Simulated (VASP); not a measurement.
Here is a VASP 6.6.1 calculation.

Contents of INCAR:

```
SYSTEM = AgI
PREC = Accurate
ENCUT = 500
EDIFF = 1E-6
ISMEAR = -1
SIGMA = 0.05
LREAL = .FALSE.
LASPH = .TRUE.
NELM = 120
ALGO = Normal
ISIF = 2
LWAVE = .FALSE.
LCHARG = .FALSE.
GGA = PS
NBANDS = 26
GGA_COMPAT = .FALSE.
```

The input KPOINTS:

```
regular mesh
0
G
  7 7 4
  0 0 0
```

POSCAR

```
AgI
1.0
    4.5900000000      0.0000000000      0.0000000000
   -2.2950000000      3.9750566034      0.0000000000
    0.0000000000      0.0000000000      7.5200000000
I Ag
2 2
Direct
    0.3333333333      0.6666666667      0.5000000000
    0.6666666667      0.3333333333      0.0000000000
    0.3333333333      0.6666666667      0.1300000000
    0.6666666667      0.3333333333      0.6300000000
```

Potentials or basis: VASP PAW PBE potentials, release 64 (I, Ag).

The run is started by

```bash
$ cat potpaw_PBE.64/I/POTCAR potpaw_PBE.64/Ag/POTCAR > POTCAR
$ mpirun -np 1 vasp_std > vasp.out
```

Problem. Predict the band gap on the k mesh.

Solution. 1.24 eV.

Problem. Predict the largest force.

Solution. 0.079 eV/Å.

Problem. Estimate the pressure.

Solution. -0.7 GPa.

Forces on the atoms (eV/Å):
```
I    0.000  0.000  0.079
I    0.000  0.000  0.079
Ag   0.000  0.000 -0.079
Ag   0.000  0.000 -0.079
```

Caveat: the PAW data sets were made with another functional, which shifts forces and pressure a little; spin-orbit coupling is left out, which moves the levels of the heavy elements.

The PBEsol single point behind this (4 atoms in its input) took 80 s on one MPI rank of Intel Xeon 8259CL. The host was shared with other jobs.
